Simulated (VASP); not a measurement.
# GaSb3 (Pm-3m) in VASP: notebook

The runs below take GaSb3 through single point, relaxation of cell and atoms, with PBE.

All numbers are computed with VASP 6.6.1; they aren't measurements. Logs are shortened: lines on timing, memory, paths and dates and some standing lists are left out, and cuts for length are marked.

## (1) The cell of the first run

It takes space group Pm-3m (No. 221, cubic). Conventional cell: a = 5.404 Å, b = 5.404 Å, c = 5.404 Å, α = 90.00°, β = 90.00°, γ = 90.00°. Within 3.6 Å of Ga (site symmetry m-3m) lie 6 Sb at 2.70 Å. Within 3.6 Å of Sb (site symmetry 4/mmm) lie 2 Ga at 2.70 Å.

## (2) Single point, PBE

The input, INCAR:

```
  ALGO = Normal
  EDIFF = 1E-6
  ENCUT = 500
  GGA = PE
  GGA_COMPAT = F
  ISIF = 2
  ISMEAR = 0
  LASPH = T
  LCHARG = T
  LELF = T
  LREAL = F
  LVHAR = T
  LWAVE = F
  NBANDS = 22
  NELM = 120
  PREC = Accurate
  SIGMA = 0.01
```

The input, KPOINTS:

```
k-points
0
Gamma
  4 4 4
```

The input, POSCAR:

```
GaSb3
1.0
    5.4037921551      0.0000000000      0.0000000000
    0.0000000000      5.4037921551      0.0000000000
    0.0000000000      0.0000000000      5.4037921551
Ga Sb
1 3
Direct
    0.0000000000      0.0000000000      0.0000000000
    0.5000000000      0.0000000000      0.0000000000
    0.0000000000      0.0000000000      0.5000000000
    0.0000000000      0.5000000000      0.0000000000
```

Potentials or basis: VASP PAW PBE potentials, release 64 (Ga_d, Sb).

On the command line:

```sh
$ cat potpaw_PBE.64/Ga_d/POTCAR potpaw_PBE.64/Sb/POTCAR > POTCAR
$ mpirun -np 1 vasp_std > vasp.out
```

OUTCAR:

```text
EDIFF = 1E-6
   ENCUT = 500
   GGA = PE
   ISIF = 2
   ISMEAR = 0
   LASPH = T
   LREAL = F
   NELM = 120
   PREC = Accurate

 ion  position               nearest neighbor table
   1  0.000  0.000  0.000-   2 2.70   3 2.70   4 2.70   3 2.70   4 2.70   2 2.70
   2  0.500  0.000  0.000-   1 2.70   1 2.70
   3  0.000  0.000  0.500-   1 2.70   1 2.70
   4  0.000  0.500  0.000-   1 2.70   1 2.70

  LATTYP: Found a simple cubic cell.
 ALAT       =     5.4037921551

  Lattice vectors:

 A1 = (   5.4037921551,   0.0000000000,   0.0000000000)
 A2 = (   0.0000000000,   5.4037921551,   0.0000000000)
 A3 = (   0.0000000000,   0.0000000000,   5.4037921551)

Analysis of symmetry for initial positions (statically):
=====================================================================
 Subroutine PRICEL returns:
 Original cell was already a primitive cell.

 Routine SETGRP: Setting up the symmetry group for a
 simple cubic supercell.

 Subroutine GETGRP returns: Found 48 space group operations
 (whereof 48 operations were pure point group operations)
 out of a pool of 48 trial point group operations.

The static configuration has the point symmetry O_h .

Analysis of symmetry for dynamics (positions and initial velocities):
=====================================================================
 Subroutine PRICEL returns:
 Original cell was already a primitive cell.

 Routine SETGRP: Setting up the symmetry group for a
 simple cubic supercell.

 Subroutine GETGRP returns: Found 48 space group operations
 (whereof 48 operations were pure point group operations)
 out of a pool of 48 trial point group operations.

The dynamic configuration has the point symmetry O_h .

 Subroutine INISYM returns: Found 48 space group operations
 (whereof 48 operations are pure point group operations),
 and found     1 'primitive' translations

----------------------------------------------------------------------------------------

                                     Primitive cell

  volume of cell :     157.7960

  direct lattice vectors                    reciprocal lattice vectors
     5.403792155  0.000000000  0.000000000     0.185055230  0.000000000  0.000000000
     0.000000000  5.403792155  0.000000000     0.000000000  0.185055230  0.000000000
     0.000000000  0.000000000  5.403792155     0.000000000  0.000000000  0.185055230

  length of vectors
     5.403792155  5.403792155  5.403792155     0.185055230  0.185055230  0.185055230

  position of ions in fractional coordinates (direct lattice)
     0.000000000  0.000000000  0.000000000
     0.500000000  0.000000000  0.000000000
     0.000000000  0.000000000  0.500000000
     0.000000000  0.500000000  0.000000000

  ion indices of the primitive-cell ions
   primitive index   ion index
                 1           1
                 2           2
                 3           3
                 4           4

----------------------------------------------------------------------------------------

 KPOINTS: k-points

Automatic generation of k-mesh.
 Grid dimensions read from file:
 generate k-points for:    4    4    4

 Generating k-lattice:

  Cartesian coordinates                     Fractional coordinates (reciprocal lattice)
     0.046263807  0.000000000  0.000000000     0.250000000  0.000000000  0.000000000
     0.000000000  0.046263807  0.000000000     0.000000000  0.250000000  0.000000000
     0.000000000  0.000000000  0.046263807     0.000000000  0.000000000  0.250000000

  Length of vectors
     0.046263807  0.046263807  0.046263807

  Shift w.r.t. Gamma in fractional coordinates (k-lattice)
     0.000000000  0.000000000  0.000000000

 Subroutine IBZKPT returns following result:
 ===========================================

 Found     10 irreducible k-points:

 Following reciprocal coordinates:
            Coordinates               Weight
  0.000000  0.000000  0.000000      1.000000
  0.250000  0.000000  0.000000      6.000000
  0.500000  0.000000  0.000000      3.000000
  0.250000  0.250000  0.000000     12.000000
  0.500000  0.250000  0.000000     12.000000
  0.500000  0.500000  0.000000      3.000000
  0.250000  0.250000  0.250000      8.000000
  0.500000  0.250000  0.250000     12.000000
  0.500000  0.500000  0.250000      6.000000
  0.500000  0.500000  0.500000      1.000000
   k-points           NKPTS =     10   k-points in BZ     NKDIM =     10   number of bands    NBANDS=     22
   number of dos      NEDOS =    301   number of ions     NIONS =      4
   total plane-waves  NPLWV =  64000
   dimension x,y,z NGX =    40 NGY =   40 NGZ =   40
   dimension x,y,z NGXF=    80 NGYF=   80 NGZF=   80
   ions per type =               1   3
   NGX,Y,Z   is equivalent  to a cutoff of  12.31, 12.31, 12.31 a.u.
   NGXF,Y,Z  is equivalent  to a cutoff of  24.61, 24.61, 24.61 a.u.
 SYSTEM =  unknown system
   PREC   = accura    normal or accurate (medium, high low for compatibility)
   ISTART =      0    job   : 0-new  1-cont  2-samecut
   ICHARG =      2    charge: 1-file 2-atom 10-const
   ISPIN  =      1    spin polarized calculation?
   LNONCOLLINEAR =      F non collinear calculations
   LSORBIT =      F    spin-orbit coupling
   LASPH  =      T    aspherical Exc in radial PAW
   ENCUT  =  500.0 eV  36.75 Ry    6.06 a.u.   9.85  9.85  9.85*2*pi/ulx,y,z
   NELM   =    120;   NELMIN=  2; NELMDL= -5     # of ELM steps
   EDIFF  = 0.1E-05   stopping-criterion for ELM
   LREAL  =      F    real-space projection
   EDIFFG = 0.1E-04   stopping-criterion for IOM
   NSW    =      0    number of steps for IOM
   IBRION =     -1    ionic relax: 0-MD 1-quasi-New 2-CG
   NFREE  =      0    steps in history (QN), initial steepest desc. (CG)
   ISIF   =      2    stress and relaxation
   ISYM   =      2    0-nonsym 1-usesym 2-fastsym
   POTIM  = 0.5000    time-step for ionic-motion
   TEBEG  =    0.0;   TEEND  =   0.0 temperature during run
   PSTRESS=    0.0 pullay stress
   NELECT =      28.0000    total number of electrons
   NUPDOWN=      -1.0000    fix difference up-down
   EMIN   =  10.00;   EMAX   =-10.00  energy-range for DOS
   EFERMI =   0.00;   METHOD = LEGACY
   ISMEAR =     0;   SIGMA  =   0.01  broadening in eV -4-tet -1-fermi 0-gaus
   EFERMI_NEDOS =   21; number of points for ismear=-14 and -15
   IALGO  =     38    algorithm
   IMIX   =      4    mixing-type and parameters
     AMIX     =   0.40;   BMIX     =  1.00
     AMIX_MAG =   1.60;   BMIX_MAG =  1.00
  volume/ion in A,a.u.               =      39.45       266.21
  Fermi-wavevector in a.u.,A,eV,Ry     =   0.919946  1.738445 11.514612  0.846300
  Thomas-Fermi vector in A             =   2.045196
   LORBIT       =      0    0 simple, 1 ext, 2 COOP (PROOUT), +10 PAW based schemes
   GGA     = PE    functional components
   LHFCALC =     F    Hartree Fock is set to
   AEXX    =    0.0000 exact exchange contribution
   IVDW    =     0    specifies the selected vdW correction
   LEPSILON=     F    determine dielectric tensor
   LRPA    =     F    only Hartree local field effects (RPA)
 non-spin polarized calculation
 Gauss-broadening in eV      SIGMA  =   0.01
  energy-cutoff  :      500.00
  volume of cell :      157.80
 maximum number of plane-waves:      4032
 NGX is ok and might be reduce to    40

 number of electron      28.0000019 magnetization

 Free energy of the ion-electron system (eV)
  ---------------------------------------------------
  ext. energy  EPLUGINS =         0.00000000
  ---------------------------------------------------
  free energy    TOTEN  =       -12.40976972 eV

  energy without entropy =      -12.40859694  energy(sigma->0) =      -12.40918333

 E-fermi :   3.1926     XC(G=0):  -7.9064

 val. band max:        3.0468152730   @ k =   0.2500   0.0000   0.0000
 cond. band min:       3.1973067846   @ k =   0.5000   0.2500   0.0000
 fundamental gap:      0.1504915115
 Fermi energy:         3.1925685260

 k-point     1 :       0.0000    0.0000    0.0000
  band No.  band energies     occupation
      1     -12.0253      2.00000
      2     -12.0253      2.00000
      3     -11.9191      2.00000
      4     -11.9191      2.00000
      5     -11.9191      2.00000
      6      -8.0909      2.00000
[... 14 lines left out ...]
     21       8.0892      0.00000
     22       8.0892      0.00000

 k-point     2 :       0.2500    0.0000    0.0000
  band No.  band energies     occupation
      1     -12.0252      2.00000
      2     -12.0207      2.00000
      3     -11.9204      2.00000
      4     -11.9204      2.00000
      5     -11.9191      2.00000
      6      -7.8734      2.00000
[... 14 lines left out ...]
     21       9.1056      0.00000
     22       9.3853      0.00000

 k-point     3 :       0.5000    0.0000    0.0000
  band No.  band energies     occupation
      1     -12.0252      2.00000
      2     -12.0162      2.00000
      3     -11.9218      2.00000
      4     -11.9218      2.00000
      5     -11.9191      2.00000
      6      -7.5370      2.00000
[... 14 lines left out ...]
     21       8.6103      0.00000
     22      10.5853      0.00000

 k-point     4 :       0.2500    0.2500    0.0000
  band No.  band energies     occupation
      1     -12.0230      2.00000
      2     -12.0181      2.00000
      3     -11.9218      2.00000
      4     -11.9204      2.00000
      5     -11.9204      2.00000
      6      -7.6472      2.00000
[... 14 lines left out ...]
     21       9.3213      0.00000
     22       9.3859      0.00000

 k-point     5 :       0.5000    0.2500    0.0000
  band No.  band energies     occupation
      1     -12.0224      2.00000
      2     -12.0139      2.00000
      3     -11.9233      2.00000
      4     -11.9218      2.00000
      5     -11.9204      2.00000
      6      -7.2822      2.00000
[... 67 lines left out ...]
 k-point     8 :       0.5000    0.2500    0.2500
  band No.  band energies     occupation
      1     -12.0180      2.00000
      2     -12.0132      2.00000
      3     -11.9233      2.00000
      4     -11.9232      2.00000
      5     -11.9218      2.00000
      6      -7.0234      2.00000
[... 14 lines left out ...]
     21       9.2253      0.00000
     22       9.7972      0.00000

 k-point     9 :       0.5000    0.5000    0.2500
  band No.  band energies     occupation
      1     -12.0157      2.00000
      2     -12.0105      2.00000
      3     -11.9247      2.00000
      4     -11.9233      2.00000
      5     -11.9233      2.00000
      6      -6.5066      2.00000
[... 14 lines left out ...]
     21       6.9885      0.00000
     22      10.2227      0.00000

 k-point    10 :       0.5000    0.5000    0.5000
  band No.  band energies     occupation
      1     -12.0104      2.00000
      2     -12.0104      2.00000
      3     -11.9247      2.00000
      4     -11.9247      2.00000
      5     -11.9247      2.00000
      6      -5.8836      2.00000
[... 14 lines left out ...]
     21       6.3597      0.00000
     22       8.0310      0.00000

------------------------ aborting loop because EDIFF is reached ----------------------------------------

  FORCE on cell =-STRESS in cart. coord.  units (eV):
  Direction    XX          YY          ZZ          XY          YZ          ZX
  --------------------------------------------------------------------------------------
  -------------------------------------------------------------------------------------
  Total        0.0114313      0.0114313      0.0114313     -0.0000000     -0.0000000     -0.0000000
  in kB        0.1160675      0.1160675      0.1160675     -0.0000000     -0.0000000     -0.0000000
  external PRESSURE =       0.1160675 kB  Pullay stress =       0.0000000 kB

 VOLUME and BASIS-vectors are now :
 -----------------------------------------------------------------------------
  energy-cutoff  :      500.00
  volume of cell :      157.80
      direct lattice vectors                 reciprocal lattice vectors
     5.403792155  0.000000000  0.000000000     0.185055230  0.000000000  0.000000000
     0.000000000  5.403792155  0.000000000     0.000000000  0.185055230  0.000000000
     0.000000000  0.000000000  5.403792155     0.000000000  0.000000000  0.185055230

 POSITION                                       TOTAL-FORCE (eV/Angst)
 -----------------------------------------------------------------------------------
      0.00000      0.00000      0.00000         0.000000      0.000000      0.000000
      2.70190      0.00000      0.00000         0.000000      0.000000      0.000000
      0.00000      0.00000      2.70190         0.000000      0.000000      0.000000
      0.00000      2.70190      0.00000         0.000000      0.000000      0.000000
 -----------------------------------------------------------------------------------
    total drift:                               -0.000000     -0.000000     -0.000000

  FREE ENERGIE OF THE ION-ELECTRON SYSTEM (eV)
  ---------------------------------------------------
  free  energy   TOTEN  =       -12.4097697152 eV

  energy  without entropy=      -12.4085969406  energy(sigma->0) =      -12.40918333
```

Wall time 44 s (1 thread of Intel Xeon 8481C, shared host); peak memory 0.25 GiB.

What came out:

* Free energy: -12.4098 eV
* Pressure: 0.0 GPa
* Band gap on the k mesh: zero (bands 14 and 15 overlap by 1.69 eV)

Caveat: spin-orbit coupling is left out, which moves the levels of the heavy elements.

## (3) Single point, PBE

This run uses another cell than the first one, of 26.40 Å³/atom.

The input, INCAR:

```
PREC = Accurate ; ENCUT = 500
EDIFF = 1E-6 ; ISMEAR = 0
SIGMA = 0.01 ; LREAL = False
LASPH = True ; NELM = 120
ALGO = Normal ; ISIF = 2
LWAVE = False ; LCHARG = True
GGA = PE ; LELF = True
LVHAR = True ; NBANDS = 22
GGA_COMPAT = False
```

The input, KPOINTS:

```
regular mesh
0
Gamma
  4 4 4
```

The input, POSCAR:

```
GaSb3
1.0
    4.7263789292      0.0000000000      0.0000000000
    0.0000000000      4.7263789292      0.0000000000
    0.0000000000      0.0000000000      4.7263789292
Ga Sb
1 3
Direct
    0.0000000000      0.0000000000      0.0000000000
    0.0000000000      0.5000000000      0.5000000000
    0.5000000000      0.0000000000      0.5000000000
    0.5000000000      0.5000000000      0.0000000000
```

Potentials or basis: VASP PAW PBE potentials, release 64 (Ga_d, Sb).

On the command line:

```sh
$ cat potpaw_PBE.64/Ga_d/POTCAR potpaw_PBE.64/Sb/POTCAR > POTCAR
$ mpirun -np 1 vasp_std > vasp.out
```

It took 35 s on 1 thread of Intel Xeon 8481C, shared host; peak memory 0.21 GiB.

Results (log left out):

```
Free energy            : -14.4285 eV
Pressure               : -0.1 GPa
Band gap on the k mesh : zero (bands 14 and 15 overlap by 4.87 eV)
```

Levels at points of the mesh, in eV from the Fermi level:
```tsv
k point	band 10	band 11	band 12	band 13	band 14	band 15	band 16	band 17	band 18	band 19
(0.00, 0.00, 0.00)	-4.23	-4.23	-4.21	0.85	0.85	0.85	1.81	1.81	1.81	4.71
(0.50, 0.00, 0.00)	-2.87	-2.87	-1.93	-1.93	-0.95	-0.74	1.84	2.51	2.51	2.53
(0.50, 0.50, 0.00)	-2.32	-1.34	-1.34	-1.24	-1.00	-0.95	-0.95	0.97	3.68	3.98
(0.50, 0.50, 0.50)	-5.34	-4.88	-4.88	-4.88	3.92	3.92	4.20	4.20	4.20	5.88
```

Caveat: spin-orbit coupling is left out, which moves the levels of the heavy elements.

## (4) Relaxation of cell and atoms, PBE

This run uses another cell than the first one, of 25.96 Å³/atom.

The input, INCAR:

```
PREC = Accurate ; ENCUT = 500
EDIFF = 1E-7 ; ISMEAR = 0
SIGMA = 0.01 ; LREAL = False
LASPH = True ; NELM = 120
ALGO = Normal ; ISIF = 3
LWAVE = False ; LCHARG = False
GGA = PE ; IBRION = 2
NSW = 60 ; EDIFFG = -0.02
GGA_COMPAT = False ; NELMIN = 4
```

The input, KPOINTS:

```
Automatic mesh
0
Gamma
  4 4 4
```

The input, POSCAR:

```
GaSb3
1.0
    4.7000000000      0.0000000000      0.0000000000
    0.0000000000      4.7000000000      0.0000000000
    0.0000000000      0.0000000000      4.7000000000
Ga Sb
1 3
Direct
    0.0000000000      0.0000000000      0.0000000000
    0.0000000000      0.5000000000      0.5000000000
    0.5000000000      0.0000000000      0.5000000000
    0.5000000000      0.5000000000      0.0000000000
```

On the command line:

```sh
$ cat potpaw_PBE.64/Ga_d/POTCAR potpaw_PBE.64/Sb/POTCAR > POTCAR
$ mpirun -np 1 vasp_std > vasp.out
```

Wall time 45 s (1 thread of Intel Xeon 8481C, shared host); peak memory 0.22 GiB.

It converged, with:

```
Free energy                           : -14.4285 eV
Relaxed volume                        : 26.35 Å³/atom
Relaxed cell                          : a = 4.724 Å, b = 4.724 Å, c = 4.724 Å, α = 90.00°, β = 90.00°, γ = 90.00°
Space group after relaxing (to 0.1 Å) : Pm-3m (No. 221)
Energy gained by relaxing             : 1.1 meV/atom
Ionic steps                           : 3
Pressure after relaxing               : 0.0 GPa
Band gap on the k mesh                : zero (bands 14 and 15 overlap by 4.88 eV)
```

Step by step:
```csv
step,energy change (eV),largest force (eV/Å),pressure (GPa),volume (Å³)
1,0.0000,0.0000,0.88,103.82
2,-0.0038,0.0000,-0.29,105.98
3,-0.0043,0.0000,0.00,105.42
```

Final structure:
```
CELL_PARAMETERS angstrom
4.72395 0.00000 0.00000
0.00000 4.72395 0.00000
0.00000 0.00000 4.72395
ATOMIC_POSITIONS crystal
Ga 0.00000 0.00000 0.00000
Sb 0.00000 0.50000 0.50000
Sb 0.50000 0.00000 0.50000
Sb 0.50000 0.50000 0.00000
```

Levels at points of the mesh, in eV from the Fermi level:
```
           k point  band 10  band 11  band 12  band 13  band 14  band 15  band 16  band 17  band 18
(0.00, 0.00, 0.00)    -4.24    -4.24    -4.22     0.85     0.85     0.85     1.81     1.81     1.81
(0.50, 0.00, 0.00)    -2.87    -2.87    -1.94    -1.94    -0.96    -0.75     1.85     2.52     2.52
(0.50, 0.50, 0.00)    -2.33    -1.35    -1.35    -1.24    -1.00    -0.95    -0.95     0.96     3.68
(0.50, 0.50, 0.50)    -5.35    -4.89    -4.89    -4.89     3.93     3.93     4.21     4.21     4.21
```

Caveat: spin-orbit coupling is left out, which moves the levels of the heavy elements.

## (5) Single point, PBE

This run uses another cell than the first one, of 40.93 Å³/atom.

The input, INCAR:

```
PREC = Accurate ; ENCUT = 500
EDIFF = 1E-6 ; ISMEAR = 0
SIGMA = 0.01 ; LREAL = False
LASPH = True ; NELM = 120
ALGO = Normal ; ISIF = 2
LWAVE = False ; LCHARG = False
GGA = PE ; NBANDS = 22
GGA_COMPAT = False
```

The input, KPOINTS:

```
Automatic mesh
0
Gamma
  3 3 3
```

The input, POSCAR:

```
GaSb3
1.0
    5.4707481069      0.0000000000      0.0000000000
    0.0000000000      5.4707481069      0.0000000000
    0.0000000000      0.0000000000      5.4707481069
Ga Sb
1 3
Direct
    0.0000000000      0.0000000000      0.0000000000
    0.5000000000      0.0000000000      0.0000000000
    0.0000000000      0.0000000000      0.5000000000
    0.0000000000      0.5000000000      0.0000000000
```

On the command line:

```sh
$ cat potpaw_PBE.64/Ga_d/POTCAR potpaw_PBE.64/Sb/POTCAR > POTCAR
$ mpirun -np 1 vasp_std > vasp.out
```

It took 12 s on 1 thread of Intel Xeon 8481C, shared host; peak memory 0.24 GiB.

The run converged. Its results:

```
Free energy            : -11.8728 eV
Pressure               : 0.0 GPa
Band gap on the k mesh : zero (bands 14 and 15 overlap by 0.60 eV)
```

Levels at points of the mesh, in eV from the Fermi level:
```tsv
k point	band 12	band 13	band 14	band 15	band 16	band 17
(0.00, 0.00, 0.00)	-2.54	0.60	0.60	0.60	1.07	1.07
```

Caveat: the k points lie up to 0.38 Å⁻¹ apart, too coarse for converged energies and pressures of a metal; semilocal functionals underestimate gaps, and a narrow one can read as zero; spin-orbit coupling is left out, which moves the levels of the heavy elements.

## (6) The runs side by side

```tsv
task	cell	k mesh	gap on the mesh (eV)	pressure (GPa)
single point	a = 5.404 Å, 4 atoms, atomic positions A	4 × 4 × 4	none	0.0
single point	a = 4.726 Å, 4 atoms, atomic positions B	4 × 4 × 4	none	-0.1
relaxation of cell and atoms	relaxed from a = 4.700 Å, 4 atoms, atomic positions B	4 × 4 × 4	none	0.0
single point	a = 5.471 Å, 4 atoms, atomic positions A	3 × 3 × 3	none	0.0
```

Alike in all rows: level PBE; potentials or basis VASP PAW PBE potentials, release 64 (Ga_d, Sb); no spin polarisation; cutoff (eV) 500; smearing gaussian 0.01 eV.

Caveats: some runs use coarse meshes; spin-orbit coupling is left out, which moves the levels of the heavy elements; semilocal functionals underestimate gaps, and a narrow one can read as zero (at least some runs).

Total energies depend on the potentials used, so only differences within one code and one set of settings carry meaning.

The gap in the log of VASP goes by the Fermi energy; the results here count the filled bands.